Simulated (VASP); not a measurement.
Write the native input for VASP 6.6.1 that does the following.

```
Task                   : single point
Functional             : PBE
Potentials or basis    : VASP PAW PBE potentials, release 64 (Ca_sv, Sc_sv, N)
Cutoff                 : 520 eV
k mesh                 : 6 × 6 × 12
Occupations            : gaussian, width 0.1 eV
Spin                   : no spin polarisation
Dipole correction      : no
Further INCAR settings : ALGO = Normal; EDIFF = 1e-07; NBANDS = 53
```

The structure of CaSc2N2 lies in POSCAR:

```
CaSc2N2
1.0
    6.4580666848      0.0000000000      0.0000000000
    0.0000000000      6.4580666848      0.0000000000
    0.0000000000      0.0000000000      3.2575679356
Ca Sc N
2 4 4
Direct
    0.0000000000      0.0000000000      0.0000000000
    0.5000000000      0.5000000000      0.0000000000
    0.1586800540      0.6586800540      0.5000000000
    0.3413199460      0.1586800540      0.5000000000
    0.8413199460      0.3413199460      0.5000000000
    0.6586800540      0.8413199460      0.5000000000
    0.3364402735      0.8364402735      0.0000000000
    0.1635597265      0.3364402735      0.0000000000
    0.6635597265      0.1635597265      0.0000000000
    0.8364402735      0.6635597265      0.0000000000
```

One way to write it, as run:

INCAR

```
PREC = Accurate
ENCUT = 520
EDIFF = 1E-7
ISMEAR = 0
SIGMA = 0.1
LREAL = F
LASPH = T
NELM = 60
ALGO = Normal
ISIF = 2
LWAVE = F
LCHARG = F
GGA = PE
NBANDS = 53
```

KPOINTS

```
Automatic mesh
0
Gamma
  6 6 12
```

Potentials or basis: VASP PAW PBE potentials, release 64 (Ca_sv, Sc_sv, N).

Launch:

```console
$ cat potpaw_PBE.64/Ca_sv/POTCAR potpaw_PBE.64/Sc_sv/POTCAR potpaw_PBE.64/N/POTCAR > POTCAR
$ mpirun -np 1 vasp_std > vasp.out
```

It gave:

```json
{
 "Pressure": "0.5 GPa",
 "Largest force": "0.028 eV/Å",
 "Band gap on the k mesh": "zero (bands 42 and 43 overlap by 0.52 eV)"
}
```

It took 5.4 min on 1 thread of Intel(R) Xeon(R) 6975P-C (Granite Rapids), with other jobs on the host, peak memory 0.51 GiB.
